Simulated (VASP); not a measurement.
H6C2O, 9 atoms in the cell. The cell holds a molecule in a box, 9 atoms: a = 12.000 Å, b = 12.000 Å, c = 11.700 Å, α = 90.00°, β = 90.00°, γ = 90.00°. 

* Program: VASP 6.6.1
* Task: single point
* Functional: PBE
* Dispersion: D3(BJ)
* Potentials or basis: VASP PAW PBE potentials, release 64 (H, C, O)
* Cutoff: 520 eV
* k mesh: 1 × 1 × 1
* Occupations: gaussian, width 0.01 eV
* Spin: no spin polarisation
* Dipole correction: no
* Further INCAR settings: ALGO = Normal; EDIFF = 1e-07; NBANDS = 20

Potentials or basis: VASP PAW PBE potentials, release 64 (H, C, O).

Launch:

```console
$ cat potpaw_PBE.64/H/POTCAR potpaw_PBE.64/C/POTCAR potpaw_PBE.64/O/POTCAR > POTCAR
$ mpirun -np 1 vasp_gam > vasp.out
```

Hardware: 1 thread of AMD EPYC 9755 128-Core Processor, on a shared host.

Q: How long does it take, and how much memory?

A: Wall time 3.7 min on 1 thread of AMD EPYC 9755 128-Core Processor (shared host), peak memory 1.2 GiB. Counts: scf iterations 27, k points 1.
